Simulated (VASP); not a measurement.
Write the native input for VASP 6.6.1 that does the following.

- Task: single point
- Functional: PBE
- Potentials or basis: VASP PAW PBE potentials, release 64 (Si, C)
- Cutoff: 520 eV
- k mesh: 4 × 4 × 4
- Occupations: gaussian, width 0.1 eV
- Spin: no spin polarisation
- Dipole correction: no
- Further INCAR settings: LREAL = Auto; ALGO = Normal; EDIFF = 1e-06; NBANDS = 73

The structure of SiC26 (a cell with a defect) lies in POSCAR:

```
SiC26
1.0
    6.1662906811     -2.1360657508      0.0000000000
    1.2332581362     -6.4081972523      0.0000000000
    2.4665162724     -2.8480876677     -8.5756693636
Si C
1 26
Direct
    0.3745637661      0.6677095636      0.2448634516
    0.2016227447      0.5118614995      0.2346557353
    0.0710069930      0.2020776736      0.2507643321
    0.9079146908      0.9363877460      0.2511138092
    0.7856130992      0.6403856594      0.2461785676
    0.6402092946      0.3594057220      0.2587922768
    0.4951211685      0.0704609605      0.2397703215
    0.6741604940      0.1293046684      0.2509009978
    0.5543281944      0.8303296409      0.2346270495
    0.2573418766      0.2682091511      0.2401087207
    0.0996602427      0.9667216427      0.2586869789
    0.9626970098      0.6941353673      0.2461091852
    0.8370570322      0.3947838597      0.2511946192
    0.1748700899      0.5914857810      0.7530226186
    0.0319661682      0.3056776329      0.7531662808
    0.8890581573      0.0199851126      0.7532446420
    0.7462156547      0.7341934074      0.7533708129
    0.6034172176      0.4485630959      0.7531261673
    0.4605267517      0.1628459200      0.7532421932
    0.3176164038      0.8771038151      0.7532658649
    0.5080514066      0.9246938157      0.7534376299
    0.3653509485      0.6390586664      0.7530931670
    0.2224844718      0.3533352481      0.7530728770
    0.0795368281      0.0675956245      0.7532222531
    0.9366978515      0.7819113110      0.7532341472
    0.7938725359      0.4961344422      0.7532203874
    0.6510019886      0.2104626778      0.7531982317
```

These files were run (other wordings do the same):

INCAR

```
ALGO = Normal ; EDIFF = 1E-6
ENCUT = 520 ; GGA = PE
ISIF = 2 ; ISMEAR = 0
LASPH = True ; LCHARG = False
LREAL = Auto ; LWAVE = False
NBANDS = 73 ; NELM = 100
PREC = Accurate ; SIGMA = 0.1
```

KPOINTS

```
k-points
0
Gamma
  4 4 4
```

Potentials or basis: VASP PAW PBE potentials, release 64 (Si, C).

Command:

```bash
$ cat potpaw_PBE.64/Si/POTCAR potpaw_PBE.64/C/POTCAR > POTCAR
$ mpirun -np 1 vasp_std > vasp.out
```

Results of the run:

The pressure is 1.8 GPa. The largest force is 0.467 eV/Å. The band gap on the k mesh is 0.42 eV.

Wall time 45 min on 1 thread of Intel Xeon 8259CL (shared host), peak memory 0.72 GiB.
